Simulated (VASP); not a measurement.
# Ga (Cmcm) in VASP: a series of runs

Ga is run at these levels: PBE; tasks: single point, relaxation of cell and atoms.

All numbers are computed with VASP 6.6.1; they aren't measurements. Logs are shortened: lines on timing, memory, paths and dates and some standing lists are left out, and cuts for length are marked.

## (1) The cell of the first run

Symmetry: Cmcm, No. 63, orthorhombic system. The conventional cell has a = 7.782 Å, b = 4.686 Å, c = 4.657 Å, α = 90.00°, β = 90.00°, γ = 90.00°. Ga (site symmetry m) has 7 Ga at 2.53 to 2.82 Å within 3.3 Å.

## (2) Single point, PBE

Input file INCAR:

```
ALGO     = Fast           # electronic algorithm
EDIFF    = 1E-6           # SCF threshold, eV
ENCUT    = 520            # plane-wave cutoff, eV
GGA      = PE             # functional
ISIF     = 2              # what is computed and relaxed
ISMEAR   = 0              # smearing method
LASPH    = True           # aspherical terms in the spheres
LCHARG   = False          # write CHGCAR
LREAL    = False          # projectors in reciprocal space
LWAVE    = False          # write WAVECAR
NBANDS   = 34             # bands
NELM     = 80             # most SCF steps
PREC     = Accurate       # precision mode
SIGMA    = 0.1            # smearing width, eV
```

Input file KPOINTS:

```
k-points
0
Gamma
  10 10 10
```

Input file POSCAR:

```
Ga
1.0
    3.8910471332     -2.3428703461      0.0000000000
    3.8910471332      2.3428703461      0.0000000000
    0.0000000000      0.0000000000      4.6570504408
Ga
4
Direct
    0.9931981683      0.3325132433      0.2500000000
    0.3325132433      0.9931981683      0.7500000000
    0.0068018317      0.6674867567      0.7500000000
    0.6674867567      0.0068018317      0.2500000000
```

Potentials or basis: VASP PAW PBE potentials, release 64 (Ga_d).

Run with:

```console
$ cat potpaw_PBE.64/Ga_d/POTCAR > POTCAR
$ mpirun -np 1 vasp_std > vasp.out
```

OUTCAR:

```text
EDIFF = 1E-6
   ENCUT = 520
   GGA = PE
   ISIF = 2
   ISMEAR = 0
   LASPH = True
   LREAL = False
   NELM = 80
   PREC = Accurate

 ion  position               nearest neighbor table
   1  0.993  0.333  0.250-   4 2.53   4 2.71   4 2.71   3 2.80   3 2.80   2 2.82   2 2.82
   2  0.333  0.993  0.750-   3 2.53   3 2.71   3 2.71   4 2.80   4 2.80   1 2.82   1 2.82
   3  0.007  0.667  0.750-   2 2.53   2 2.71   2 2.71   1 2.80   1 2.80   4 2.82   4 2.82
   4  0.667  0.007  0.250-   1 2.53   1 2.71   1 2.71   2 2.80   2 2.80   3 2.82   3 2.82

  LATTYP: Found a base centered orthorhombic cell.
 ALAT       =     4.6857406922
 B/A-ratio  =     1.6608034412
 C/A-ratio  =     0.9938771150

  Lattice vectors:

 A1 = (  -3.8910471332,  -2.3428703461,   0.0000000000)
 A2 = (   3.8910471332,  -2.3428703461,   0.0000000000)
 A3 = (   0.0000000000,   0.0000000000,   4.6570504408)

Analysis of symmetry for initial positions (statically):
=====================================================================
 Subroutine PRICEL returns:
 Original cell was already a primitive cell.

 Routine SETGRP: Setting up the symmetry group for a
 base centered orthorhombic supercell.

 Subroutine GETGRP returns: Found  8 space group operations
 (whereof  4 operations were pure point group operations)
 out of a pool of  8 trial point group operations.

The static configuration has the point symmetry C_2h.
 The point group associated with its full space group is D_2h.

Analysis of symmetry for dynamics (positions and initial velocities):
=====================================================================
 Subroutine PRICEL returns:
 Original cell was already a primitive cell.

 Routine SETGRP: Setting up the symmetry group for a
 base centered orthorhombic supercell.

 Subroutine GETGRP returns: Found  8 space group operations
 (whereof  4 operations were pure point group operations)
 out of a pool of  8 trial point group operations.

The dynamic configuration has the point symmetry C_2h.
 The point group associated with its full space group is D_2h.

 Subroutine INISYM returns: Found  8 space group operations
 (whereof  4 operations are pure point group operations),
 and found     1 'primitive' translations

----------------------------------------------------------------------------------------

                                     Primitive cell

  volume of cell :      84.9094

  direct lattice vectors                    reciprocal lattice vectors
     3.891047133 -2.342870346  0.000000000     0.128500114 -0.213413431  0.000000000
     3.891047133  2.342870346  0.000000000     0.128500114  0.213413431  0.000000000
     0.000000000  0.000000000  4.657050441     0.000000000  0.000000000  0.214728187

  length of vectors
     4.541947738  4.541947738  4.657050441     0.249113573  0.249113573  0.214728187

  position of ions in fractional coordinates (direct lattice)
     0.993198168  0.332513243  0.250000000
     0.332513243  0.993198168  0.750000000
     0.006801832  0.667486757  0.750000000
     0.667486757  0.006801832  0.250000000

  ion indices of the primitive-cell ions
   primitive index   ion index
                 1           1
                 2           2
                 3           3
                 4           4

----------------------------------------------------------------------------------------

 KPOINTS: k-points

Automatic generation of k-mesh.
 Grid dimensions read from file:
 generate k-points for:   10   10   10

 Generating k-lattice:

  Cartesian coordinates                     Fractional coordinates (reciprocal lattice)
     0.012850011 -0.021341343  0.000000000     0.100000000 -0.000000000  0.000000000
     0.012850011  0.021341343  0.000000000    -0.000000000  0.100000000  0.000000000
     0.000000000  0.000000000  0.021472819     0.000000000  0.000000000  0.100000000

  Length of vectors
     0.024911357  0.024911357  0.021472819

  Shift w.r.t. Gamma in fractional coordinates (k-lattice)
     0.000000000  0.000000000  0.000000000

 Subroutine IBZKPT returns following result:
 ===========================================

 Found    186 irreducible k-points:

 Following reciprocal coordinates:
            Coordinates               Weight
  0.000000  0.000000  0.000000      1.000000
  0.100000  0.000000  0.000000      4.000000
  0.200000  0.000000  0.000000      4.000000
  0.300000  0.000000  0.000000      4.000000
  0.400000  0.000000  0.000000      4.000000
  0.500000  0.000000  0.000000      2.000000
[... 16 lines left out ...]
  0.300000  0.300000  0.000000      2.000000
  0.400000  0.300000  0.000000      4.000000
 [... further k-points ...]
   k-points           NKPTS =    186   k-points in BZ     NKDIM =    186   number of bands    NBANDS=     34
   number of dos      NEDOS =    301   number of ions     NIONS =      4
   total plane-waves  NPLWV =  46656
   dimension x,y,z NGX =    36 NGY =   36 NGZ =   36
   dimension x,y,z NGXF=    72 NGYF=   72 NGZF=   72
   ions per type =               4
   NGX,Y,Z   is equivalent  to a cutoff of  13.18, 13.18, 12.85 a.u.
   NGXF,Y,Z  is equivalent  to a cutoff of  26.35, 26.35, 25.70 a.u.
 SYSTEM =  unknown system
   PREC   = accura    normal or accurate (medium, high low for compatibility)
   ISTART =      0    job   : 0-new  1-cont  2-samecut
   ICHARG =      2    charge: 1-file 2-atom 10-const
   ISPIN  =      1    spin polarized calculation?
   LNONCOLLINEAR =      F non collinear calculations
   LSORBIT =      F    spin-orbit coupling
   LASPH  =      T    aspherical Exc in radial PAW
   ENCUT  =  520.0 eV  38.22 Ry    6.18 a.u.   8.45  8.45  8.66*2*pi/ulx,y,z
   NELM   =     80;   NELMIN=  2; NELMDL= -5     # of ELM steps
   EDIFF  = 0.1E-05   stopping-criterion for ELM
   LREAL  =      F    real-space projection
   EDIFFG = 0.1E-04   stopping-criterion for IOM
   NSW    =      0    number of steps for IOM
   IBRION =     -1    ionic relax: 0-MD 1-quasi-New 2-CG
   NFREE  =      0    steps in history (QN), initial steepest desc. (CG)
   ISIF   =      2    stress and relaxation
   ISYM   =      2    0-nonsym 1-usesym 2-fastsym
   POTIM  = 0.5000    time-step for ionic-motion
   TEBEG  =    0.0;   TEEND  =   0.0 temperature during run
   PSTRESS=    0.0 pullay stress
   NELECT =      52.0000    total number of electrons
   NUPDOWN=      -1.0000    fix difference up-down
   EMIN   =  10.00;   EMAX   =-10.00  energy-range for DOS
   EFERMI =   0.00;   METHOD = LEGACY
   ISMEAR =     0;   SIGMA  =   0.10  broadening in eV -4-tet -1-fermi 0-gaus
   EFERMI_NEDOS =   21; number of points for ismear=-14 and -15
   IALGO  =     68    algorithm
   IMIX   =      4    mixing-type and parameters
     AMIX     =   0.40;   BMIX     =  1.00
     AMIX_MAG =   1.60;   BMIX_MAG =  1.00
  volume/ion in A,a.u.               =      21.23       143.25
  Fermi-wavevector in a.u.,A,eV,Ry     =   1.390243  2.627178 26.297009  1.932776
  Thomas-Fermi vector in A             =   2.514197
   LORBIT       =      0    0 simple, 1 ext, 2 COOP (PROOUT), +10 PAW based schemes
   GGA     = PE    functional components
   LHFCALC =     F    Hartree Fock is set to
   AEXX    =    0.0000 exact exchange contribution
   IVDW    =     0    specifies the selected vdW correction
   LEPSILON=     F    determine dielectric tensor
   LRPA    =     F    only Hartree local field effects (RPA)
 non-spin polarized calculation
 RMM-DIIS sequential band-by-band and
 Gauss-broadening in eV      SIGMA  =   0.10
  energy-cutoff  :      520.00
  volume of cell :       84.91
 maximum number of plane-waves:      2306
 NGX is ok and might be reduce to    36

 number of electron      51.9999992 magnetization

 Free energy of the ion-electron system (eV)
  ---------------------------------------------------
  ext. energy  EPLUGINS =         0.00000000
  ---------------------------------------------------
  free energy    TOTEN  =       -11.61213811 eV

  energy without entropy =      -11.60820073  energy(sigma->0) =      -11.61016942

 E-fermi :   4.2812     XC(G=0): -10.1866

 val. band max:        4.2758352928   @ k =  -0.1000   0.1000   0.3000
 cond. band min:       4.2936120818   @ k =   0.1000   0.1000   0.3000
 fundamental gap:      0.0177767889
 Fermi energy:         4.2811942359

 k-point     1 :       0.0000    0.0000    0.0000
  band No.  band energies     occupation
      1     -10.7175      2.00000
      2     -10.7005      2.00000
      3     -10.6789      2.00000
      4     -10.6593      2.00000
      5     -10.5924      2.00000
      6     -10.5722      2.00000
[... 26 lines left out ...]
     33      10.2016      0.00000
     34      10.3991      0.00000

 k-point     2 :       0.1000    0.0000    0.0000
  band No.  band energies     occupation
      1     -10.7145      2.00000
      2     -10.6964      2.00000
      3     -10.6836      2.00000
      4     -10.6652      2.00000
      5     -10.6045      2.00000
      6     -10.6031      2.00000
[... 26 lines left out ...]
     33      10.1685      0.00000
     34      10.9336      0.00000

 k-point     3 :       0.2000    0.0000    0.0000
  band No.  band energies     occupation
      1     -10.7059      2.00000
      2     -10.6974      2.00000
      3     -10.6841      2.00000
      4     -10.6795      2.00000
      5     -10.6401      2.00000
      6     -10.6149      2.00000
[... 26 lines left out ...]
     33      10.3713      0.00000
     34      11.0962      0.00000

 k-point     4 :       0.3000    0.0000    0.0000
  band No.  band energies     occupation
      1     -10.7146      2.00000
      2     -10.6954      2.00000
      3     -10.6936      2.00000
      4     -10.6696      2.00000
      5     -10.6643      2.00000
      6     -10.6188      2.00000
[... 26 lines left out ...]
     33      10.2677      0.00000
     34      10.6177      0.00000

 k-point     5 :       0.4000    0.0000    0.0000
  band No.  band energies     occupation
      1     -10.7274      2.00000
      2     -10.7071      2.00000
      3     -10.6889      2.00000
      4     -10.6816      2.00000
      5     -10.6380      2.00000
      6     -10.6190      2.00000
[... 621 lines left out ...]
 k-point    22 :      -0.2000    0.2000    0.0000
  band No.  band energies     occupation
      1     -10.7378      2.00000
      2     -10.7100      2.00000
      3     -10.6963      2.00000
      4     -10.6647      2.00000
      5     -10.6288      2.00000
      6     -10.6128      2.00000
[... 26 lines left out ...]
     33      10.5548      0.00000
     34      12.7982      0.00000

 k-point    23 :       0.3000    0.3000    0.0000
  band No.  band energies     occupation
      1     -10.7402      2.00000
      2     -10.7197      2.00000
      3     -10.6569      2.00000
      4     -10.6558      2.00000
      5     -10.6527      2.00000
      6     -10.6336      2.00000
[... 26 lines left out ...]
     33       9.7451      0.00000
     34      11.5242      0.00000

 k-point    24 :       0.4000    0.3000    0.0000
  band No.  band energies     occupation
      1     -10.7537      2.00000
      2     -10.7186      2.00000
      3     -10.6902      2.00000
      4     -10.6442      2.00000
      5     -10.6372      2.00000
      6     -10.6313      2.00000
[... 26 lines left out ...]
     33      10.8320      0.00000
     34      11.8469      0.00000

 [... further k-points ...]

------------------------ aborting loop because EDIFF is reached ----------------------------------------

  FORCE on cell =-STRESS in cart. coord.  units (eV):
  Direction    XX          YY          ZZ          XY          YZ          ZX
  --------------------------------------------------------------------------------------
  -------------------------------------------------------------------------------------
  Total        0.0058342     -0.0353301     -0.0245027      0.0000000      0.0000000      0.0000000
  in kB        0.1100874     -0.6666533     -0.4623483      0.0000000      0.0000000      0.0000000
  external PRESSURE =      -0.3396381 kB  Pullay stress =       0.0000000 kB

 VOLUME and BASIS-vectors are now :
 -----------------------------------------------------------------------------
  energy-cutoff  :      520.00
  volume of cell :       84.91
      direct lattice vectors                 reciprocal lattice vectors
     3.891047133 -2.342870346  0.000000000     0.128500114 -0.213413431  0.000000000
     3.891047133  2.342870346  0.000000000     0.128500114  0.213413431  0.000000000
     0.000000000  0.000000000  4.657050441     0.000000000  0.000000000  0.214728187

 POSITION                                       TOTAL-FORCE (eV/Angst)
 -----------------------------------------------------------------------------------
      5.15841     -1.54790      1.16426        -0.000082      0.001211      0.000000
      5.15841      1.54790      3.49279        -0.000082     -0.001211      0.000000
      2.62369      1.54790      3.49279         0.000082     -0.001211      0.000000
      2.62369     -1.54790      1.16426         0.000082      0.001211      0.000000
 -----------------------------------------------------------------------------------
    total drift:                               -0.000000     -0.000000     -0.000000

  FREE ENERGIE OF THE ION-ELECTRON SYSTEM (eV)
  ---------------------------------------------------
  free  energy   TOTEN  =       -11.6121381057 eV

  energy  without entropy=      -11.6082007274  energy(sigma->0) =      -11.61016942
```

Run time: 9.3 min. Hardware: 1 thread of Intel Xeon Platinum 8259CL at 2.50GHz (Skylake/Cascade Lake), shared host; peak memory 0.48 GiB.

What came out:

```yaml
Free_energy: -11.6121 eV
Pressure: 0.0 GPa
Band_gap_on_the_k_mesh: zero (bands 26 and 27 overlap by 0.77 eV)
```

Levels at points of the mesh, in eV from the Fermi level:
| k point | band 23 | band 24 | band 25 | band 26 | band 27 | band 28 | band 29 | band 30 |
| --- | --- | --- | --- | --- | --- | --- | --- | --- |
| (0.00, 0.00, 0.00) | -3.08 | -2.23 | -2.02 | -0.84 | 0.95 | 1.18 | 2.68 | 4.25 |
| (0.50, 0.00, 0.00) | -3.11 | -3.06 | -1.17 | -0.43 | -0.21 | -0.03 | 3.39 | 4.09 |
| (0.50, 0.50, 0.00) | -4.18 | -2.45 | -2.03 | -1.64 | 0.40 | 1.23 | 3.40 | 3.62 |
| (0.00, 0.00, 0.50) | -0.45 | -0.45 | -0.41 | -0.41 | 0.15 | 0.15 | 2.92 | 2.92 |
| (0.50, 0.00, 0.50) | -5.86 | -5.86 | -1.29 | -1.29 | 0.92 | 0.92 | 6.49 | 6.49 |
| (0.50, 0.50, 0.50) | -5.37 | -5.37 | -1.83 | -1.83 | 0.32 | 0.32 | 6.46 | 6.46 |

## (3) Relaxation of cell and atoms, PBE

This run uses another cell than the first one, of 19.93 Å³/atom.

Input file INCAR:

```
SYSTEM = Ga
PREC     = Accurate       ! precision mode
ENCUT    = 500            ! plane-wave cutoff, eV
EDIFF    = 1E-7           ! SCF threshold, eV
ISMEAR   = 0              ! smearing method
SIGMA    = 0.1            ! smearing width, eV
LREAL    = .FALSE.        ! projectors in reciprocal space
LASPH    = .TRUE.         ! aspherical terms in the spheres
NELM     = 120            ! most SCF steps
ALGO     = Normal         ! electronic algorithm
ISIF     = 3              ! what is computed and relaxed
LWAVE    = .FALSE.        ! write WAVECAR
LCHARG   = .FALSE.        ! write CHGCAR
GGA      = PE             ! functional
IBRION   = 2              ! ionic algorithm
NSW      = 100            ! ionic steps
EDIFFG   = -0.005         ! ionic threshold
GGA_COMPAT= .FALSE.      
NELMIN   = 4
```

Input file KPOINTS:

```
regular mesh
0
G
  10 10 10
  0 0 0
```

Input file POSCAR:

```
Ga
1.0
    3.8169566100     -2.3266295500      0.0000000000
    3.8169566100      2.3266295500      0.0000000000
    0.0000000000      0.0000000000      4.4882540000
Ga
4
Direct
    0.9903146100      0.3344495100      0.2500000000
    0.3344495100      0.9903146100      0.7500000000
    0.0096853900      0.6655504900      0.7500000000
    0.6655504900      0.0096853900      0.2500000000
```

Potentials or basis: VASP PAW PBE potentials, release 64 (Ga_d).

Run with:

```console
$ cat potpaw_PBE.64/Ga_d/POTCAR > POTCAR
$ mpirun -np 1 vasp_std > vasp.out
```

It took 1.7 h on 1 thread of AMD EPYC 9755, shared host; peak memory 0.41 GiB.

The run converged. Its results:

- Free energy: -11.6106 eV
- Relaxed volume: 21.25 Å³/atom
- Relaxed cell: a = 4.546 Å, b = 4.546 Å, c = 4.657 Å, α = 90.00°, β = 90.00°, γ = 62.07°
- Space group after relaxing (to 0.1 Å): Cmcm (No. 63)
- Energy gained by relaxing: 14.8 meV/atom
- Ionic steps: 18
- Pressure after relaxing: 0.0 GPa
- Largest force after relaxing: 0.004 eV/Å
- Band gap on the k mesh: zero (bands 26 and 27 overlap by 0.76 eV)

Forces in eV/Å, atoms in the order of the input:
```
Ga  -0.002 -0.004  0.000
Ga  -0.002  0.004  0.000
Ga   0.002  0.004  0.000
Ga   0.002 -0.004  0.000
```

Step by step:
```csv
step,energy change (eV),largest force (eV/Å),pressure (GPa),volume (Å³)
1,0.0000,0.0342,3.44,79.72
2,-0.0569,0.0149,0.12,84.75
3,-0.0571,0.0176,-0.06,85.11
4,-0.0581,0.0129,-0.05,85.05
5,-0.0591,0.0184,0.00,84.90
6,-0.0591,0.0177,0.01,84.92
7,-0.0591,0.0096,-0.04,84.93
8,-0.0592,0.0102,-0.04,84.94
9,-0.0592,0.0098,0.02,84.91
10,-0.0593,0.0086,0.04,84.85
11,-0.0592,0.0062,0.13,84.72
12,-0.0593,0.0080,0.07,84.82
13,-0.0593,0.0062,0.03,84.88
14,-0.0593,0.0058,0.03,84.91
15,-0.0593,0.0062,-0.01,84.97
16,-0.0593,0.0062,0.08,84.94
17,-0.0593,0.0060,0.01,84.96
18,-0.0594,0.0045,-0.02,85.01
```

Final structure:
```cif
data_structure
_symmetry_space_group_name_H-M 'P 1'
_symmetry_Int_Tables_number 1
_cell_length_a 4.5458
_cell_length_b 4.5458
_cell_length_c 4.6566
_cell_angle_alpha 90.000
_cell_angle_beta 90.000
_cell_angle_gamma 62.069
_cell_volume 85.01
loop_
_atom_site_label
_atom_site_type_symbol
_atom_site_fract_x
_atom_site_fract_y
_atom_site_fract_z
_atom_site_occupancy
Ga1 Ga 0.99241 0.33312 0.25000 1
Ga2 Ga 0.33312 0.99241 0.75000 1
Ga3 Ga 0.00759 0.66688 0.75000 1
Ga4 Ga 0.66688 0.00759 0.25000 1
```

Levels at points of the mesh, in eV from the Fermi level:
```tsv
k point	band 24	band 25	band 26	band 27	band 28	band 29
(0.00, 0.00, 0.00)	-2.23	-2.02	-0.84	0.93	1.18	2.66
(0.50, 0.00, 0.00)	-3.06	-1.16	-0.43	-0.21	-0.03	3.38
(0.50, 0.50, 0.00)	-2.46	-2.03	-1.64	0.41	1.23	3.39
(0.00, 0.00, 0.50)	-0.45	-0.42	-0.42	0.14	0.14	2.92
(0.50, 0.00, 0.50)	-5.86	-1.30	-1.30	0.91	0.91	6.49
(0.50, 0.50, 0.50)	-5.37	-1.82	-1.82	0.31	0.31	6.46
```

The gap in the log of VASP goes by the Fermi energy; the results here count the filled bands.